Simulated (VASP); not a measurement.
# Te3WCl2 (P-6m2) in VASP: further runs, part 2 of 3

VASP 6.6.1. The steps go on from the part before.

### Step 3. Relaxation of cell and atoms, PBE, collinear spin

This run uses another cell than the first one, of 29.94 Å³/atom.

Contents of INCAR:

```
SYSTEM = Te3WCl2
ALGO     = Normal         ! electronic algorithm
EDIFF    = 1E-6           ! SCF threshold, eV
EDIFFG   = -0.01          ! ionic threshold
ENCUT    = 600            ! plane-wave cutoff, eV
GGA      = PE             ! functional
IBRION   = 2              ! ionic algorithm
ISIF     = 3              ! what is computed and relaxed
ISMEAR   = 0              ! smearing method
ISPIN    = 2              ! spin polarisation
KPAR     = 4            
LASPH    = .TRUE.         ! aspherical terms in the spheres
LCHARG   = .FALSE.        ! write CHGCAR
LMAXMIX  = 4              ! l up to which the mixer works
LORBIT   = 11             ! projections on sites
LREAL    = .FALSE.        ! projectors in reciprocal space
LWAVE    = .FALSE.        ! write WAVECAR
MAGMOM   = 0 0 -0.27 2.18 0 0 ! initial moments
NELM     = 150            ! most SCF steps
NSW      = 100            ! ionic steps
PREC     = Accurate       ! precision mode
SIGMA    = 0.1            ! smearing width, eV
```

Contents of KPOINTS:

```
k-points
0
G
  12 12 4
  0 0 0
```

Contents of POSCAR:

```
Te3WCl2
1.0
    4.8544949227      0.0000000000      0.0000000000
   -2.4272474614      4.2041159256      0.0000000000
    0.0000000000      0.0000000000      8.8006445770
Te W Cl
3 1 2
Direct
    0.6666666667      0.3333333333      0.5000000000
    0.0000000000      0.0000000000      0.5000000000
    0.0000000000      0.0000000000      0.0000000000
    0.6666666667      0.3333333333      0.0000000000
    0.3333333333      0.6666666667      0.1870849779
    0.3333333333      0.6666666667      0.8129150221
```

Potentials or basis: VASP PAW PBE potentials, release 64 (Te, W_sv, Cl).

On the command line:

```
cat potpaw_PBE.64/Te/POTCAR potpaw_PBE.64/W_sv/POTCAR potpaw_PBE.64/Cl/POTCAR > POTCAR
mpirun -np 4 vasp_std > vasp.out
```

OUTCAR:

```text
SYSTEM = Te3WCl2
   EDIFF = 1E-6
   EDIFFG = -0.01
   ENCUT = 600
   GGA = PE
   IBRION = 2
   ISIF = 3
   ISMEAR = 0
   ISPIN = 2
   LASPH = .TRUE.
   LORBIT = 11
   LREAL = .FALSE.
   NELM = 150
   NSW = 100
   PREC = Accurate

 ion  position               nearest neighbor table
   1  0.667  0.333  0.500-   2 2.80   2 2.80   2 2.80
   2  0.000  0.000  0.500-   1 2.80   1 2.80   1 2.80
   3  0.000  0.000  0.000-   4 2.80   4 2.80   4 2.80
   4  0.667  0.333  0.000-   3 2.80   3 2.80   3 2.80
   5  0.333  0.667  0.187-
   6  0.333  0.667  0.813-

  LATTYP: Found a hexagonal cell.
 ALAT       =     4.8544949227
 C/A-ratio  =     1.8128857311

  Lattice vectors:

 A1 = (   4.8544949227,   0.0000000000,   0.0000000000)
 A2 = (  -2.4272474614,   4.2041159256,   0.0000000000)
 A3 = (   0.0000000000,   0.0000000000,   8.8006445770)

Analysis of symmetry for initial positions (statically):
=====================================================================
 Subroutine PRICEL returns:
 Original cell was already a primitive cell.

 Routine SETGRP: Setting up the symmetry group for a
 hexagonal supercell.

 Subroutine GETGRP returns: Found 12 space group operations
 (whereof 12 operations were pure point group operations)
 out of a pool of 24 trial point group operations.

The static configuration has the point symmetry D_3h.

Analysis of symmetry for dynamics (positions and initial velocities):
=====================================================================
 Subroutine PRICEL returns:
 Original cell was already a primitive cell.

 Routine SETGRP: Setting up the symmetry group for a
 hexagonal supercell.

 Subroutine GETGRP returns: Found 12 space group operations
 (whereof 12 operations were pure point group operations)
 out of a pool of 24 trial point group operations.

The dynamic configuration has the point symmetry D_3h.

Analysis of structural, dynamic, and magnetic symmetry:
=====================================================================
 Subroutine PRICEL returns:
 Original cell was already a primitive cell.

 Routine SETGRP: Setting up the symmetry group for a
 hexagonal supercell.

 Subroutine GETGRP returns: Found 12 space group operations
 (whereof 12 operations were pure point group operations)
 out of a pool of 24 trial point group operations.

The overall configuration has the point symmetry D_3h.

 Subroutine INISYM returns: Found 12 space group operations
 (whereof 12 operations are pure point group operations),
 and found     1 'primitive' translations

----------------------------------------------------------------------------------------

                                     Primitive cell

  volume of cell :     179.6111

  direct lattice vectors                    reciprocal lattice vectors
     4.854494923  0.000000000  0.000000000     0.205994654  0.118931069  0.000000000
    -2.427247461  4.204115926  0.000000000     0.000000000  0.237862137  0.000000000
     0.000000000  0.000000000  8.800644577     0.000000000  0.000000000  0.113628041

  length of vectors
[... 78 lines left out ...]
   NGX,Y,Z   is equivalent  to a cutoff of  13.70, 13.70, 13.22 a.u.
   NGXF,Y,Z  is equivalent  to a cutoff of  27.40, 27.40, 26.45 a.u.
 SYSTEM =  Te3WCl2
   PREC   = accura    normal or accurate (medium, high low for compatibility)
   ISTART =      0    job   : 0-new  1-cont  2-samecut
   ICHARG =      2    charge: 1-file 2-atom 10-const
   ISPIN  =      2    spin polarized calculation?
   LNONCOLLINEAR =      F non collinear calculations
   LSORBIT =      F    spin-orbit coupling
   LASPH  =      T    aspherical Exc in radial PAW
   ENCUT  =  600.0 eV  44.10 Ry    6.64 a.u.   9.70  9.70 17.58*2*pi/ulx,y,z
   NELM   =    150;   NELMIN=  2; NELMDL= -5     # of ELM steps
   EDIFF  = 0.1E-05   stopping-criterion for ELM
   LREAL  =      F    real-space projection
   EDIFFG = -.1E-01   stopping-criterion for IOM
   NSW    =    100    number of steps for IOM
   IBRION =      2    ionic relax: 0-MD 1-quasi-New 2-CG
   NFREE  =      1    steps in history (QN), initial steepest desc. (CG)
   ISIF   =      3    stress and relaxation
   ISYM   =      2    0-nonsym 1-usesym 2-fastsym
   POTIM  = 0.5000    time-step for ionic-motion
   TEBEG  =    0.0;   TEEND  =   0.0 temperature during run
   PSTRESS=    0.0 pullay stress
   NELECT =      46.0000    total number of electrons
   NUPDOWN=      -1.0000    fix difference up-down
   EMIN   =  10.00;   EMAX   =-10.00  energy-range for DOS
   EFERMI =   0.00;   METHOD = LEGACY
   ISMEAR =     0;   SIGMA  =   0.10  broadening in eV -4-tet -1-fermi 0-gaus
   EFERMI_NEDOS =   21; number of points for ismear=-14 and -15
   IALGO  =     38    algorithm
   IMIX   =      4    mixing-type and parameters
     AMIX     =   0.40;   BMIX     =  1.00
     AMIX_MAG =   1.60;   BMIX_MAG =  1.00
  volume/ion in A,a.u.               =      29.94       202.01
  Fermi-wavevector in a.u.,A,eV,Ry     =   1.039640  1.964635 14.705879  1.080852
  Thomas-Fermi vector in A             =   2.174180
   LORBIT       =     11    0 simple, 1 ext, 2 COOP (PROOUT), +10 PAW based schemes
   GGA     = PE    functional components
   LHFCALC =     F    Hartree Fock is set to
   AEXX    =    0.0000 exact exchange contribution
   IVDW    =     0    specifies the selected vdW correction
   LEPSILON=     F    determine dielectric tensor
   LRPA    =     F    only Hartree local field effects (RPA)
 conjugate gradient relaxation of ions
 spin polarized calculation
 Gauss-broadening in eV      SIGMA  =   0.10
  energy-cutoff  :      600.00
  volume of cell :      179.61
 maximum number of plane-waves:      6024
 NGX is ok and might be reduce to    40

--------------------------------------- Ionic step        1  -------------------------------------------

 number of electron      45.9999999 magnetization       2.3605770

 Free energy of the ion-electron system (eV)
  ---------------------------------------------------
  ext. energy  EPLUGINS =         0.00000000
  ---------------------------------------------------
  free energy    TOTEN  =       -22.65284341 eV

  energy without entropy =      -22.63470884  energy(sigma->0) =      -22.64377613

------------------------ aborting loop because EDIFF is reached ----------------------------------------

  FORCE on cell =-STRESS in cart. coord.  units (eV):
  Direction    XX          YY          ZZ          XY          YZ          ZX
  --------------------------------------------------------------------------------------
  -------------------------------------------------------------------------------------
  Total       -0.2468055     -0.2468055     -0.0191269      0.0000000      0.0000000      0.0000000
  in kB       -2.2015686     -2.2015686     -0.1706170      0.0000000      0.0000000      0.0000000
  external PRESSURE =      -1.5245847 kB  Pullay stress =       0.0000000 kB
[... 307 lines left out ...]
--------------------------------------- Ionic step        9  -------------------------------------------

 number of electron      45.9999998 magnetization       2.3681857

 Free energy of the ion-electron system (eV)
  ---------------------------------------------------
  ext. energy  EPLUGINS =         0.00000000
  ---------------------------------------------------
  free energy    TOTEN  =       -22.65367765 eV

  energy without entropy =      -22.63588996  energy(sigma->0) =      -22.64478380

 E-fermi :   4.7247     XC(G=0):  -9.0826

 val. band max:        4.7153223388   @ k =   0.0833   0.0833   0.0000
 cond. band min:       4.7306028058   @ k =   0.4167  -0.0000   0.0000
 fundamental gap:      0.0152804670
 Fermi energy:         4.7246586237

 spin component 1

 k-point     1 :       0.0000    0.0000    0.0000
  band No.  band energies     occupation
      1     -70.3314      1.00000
      2     -34.6770      1.00000
      3     -34.6770      1.00000
      4     -34.5902      1.00000
      5     -10.3086      1.00000
      6      -9.8227      1.00000
[... 733 lines left out ...]
     27       5.7488      0.00000
     28       6.0038      0.00000

 [... further k-points ...]

 spin component 2

 k-point     1 :       0.0000    0.0000    0.0000
  band No.  band energies     occupation
      1     -69.3314      1.00000
      2     -33.5043      1.00000
      3     -33.5043      1.00000
      4     -32.8704      1.00000
      5     -10.3159      1.00000
      6      -9.8299      1.00000
[... 768 lines left out ...]
  FREE ENERGIE OF THE ION-ELECTRON SYSTEM (eV)
  ---------------------------------------------------
  free  energy   TOTEN  =       -22.6536776515 eV

  energy  without entropy=      -22.6358899582  energy(sigma->0) =      -22.64478380

 reached required accuracy - stopping structural energy minimisation

 total charge

# of ion       s       p       d       tot
------------------------------------------
    1        1.436   1.845   0.045   3.325
    2        1.436   1.843   0.045   3.324
    3        1.381   1.902   0.059   3.342
    4        2.296   6.065   3.248  11.610
    5        1.616   3.445   0.000   5.061
    6        1.616   3.445   0.000   5.061
--------------------------------------------------
tot          9.780  18.546   3.397  31.723

 magnetization (x)

# of ion       s       p       d       tot
------------------------------------------
    1        0.001   0.015   0.001   0.017
    2        0.001  -0.001   0.001   0.001
    3       -0.004  -0.263   0.012  -0.255
    4        0.079   0.010   2.043   2.133
    5        0.003  -0.010   0.000  -0.007
    6        0.003  -0.010   0.000  -0.007
--------------------------------------------------
tot          0.083  -0.258   2.058   1.883
```

It took 11 min on 4 MPI ranks of Intel Xeon Platinum 8488C (Sapphire Rapids), shared host; peak memory 0.81 GiB.

Results:

| Property | Result |
| --- | --- |
| Free energy | -22.6537 eV |
| Relaxed volume | 29.75 Å³/atom |
| Relaxed cell | a = 4.849 Å, b = 4.849 Å, c = 8.766 Å, α = 90.00°, β = 90.00°, γ = 120.00° |
| Space group after relaxing (to 0.1 Å) | P-6m2 (No. 187) |
| Energy gained by relaxing | 0.1 meV/atom |
| Ionic steps | 9 |
| Pressure after relaxing | 0.0 GPa |
| Net moment | 2.37 μB per cell |
| Site moments | Te +0.02, +0.00, -0.26; W +2.13; Cl -0.01 μB |
| Valence electrons inside the program's atomic spheres | Te 3.33, 3.32, 3.34; W 11.61; Cl 5.06 |

Step by step:
```csv
step,energy change (eV),largest force (eV/Å),pressure (GPa),volume (Å³)
1,0.0000,0.0274,-0.15,179.61
2,-0.0003,0.0269,0.10,178.87
3,-0.0004,0.0269,0.02,179.11
4,-0.0004,0.0225,0.01,179.12
5,-0.0006,0.0107,0.00,179.16
6,-0.0005,0.0133,-0.03,179.23
7,-0.0006,0.0013,-0.02,179.18
8,-0.0007,0.0008,-0.03,179.02
9,-0.0008,0.0011,-0.01,178.53
```

Final structure:
```cif
data_structure
_symmetry_space_group_name_H-M 'P 1'
_symmetry_Int_Tables_number 1
_cell_length_a 4.8494
_cell_length_b 4.8494
_cell_length_c 8.7662
_cell_angle_alpha 90.000
_cell_angle_beta 90.000
_cell_angle_gamma 120.000
_cell_volume 178.53
loop_
_atom_site_label
_atom_site_type_symbol
_atom_site_fract_x
_atom_site_fract_y
_atom_site_fract_z
_atom_site_occupancy
Te1 Te 0.66667 0.33333 0.50000 1
Te2 Te 0.00000 0.00000 0.50000 1
Te3 Te 0.00000 0.00000 0.00000 1
W1 W 0.66667 0.33333 0.00000 1
Cl1 Cl 0.33333 0.66667 0.18895 1
Cl2 Cl 0.33333 0.66667 0.81105 1
```

Caveat: spin-orbit coupling is left out, which moves the levels of the heavy elements.

(Part 2 of 3 ends here.)
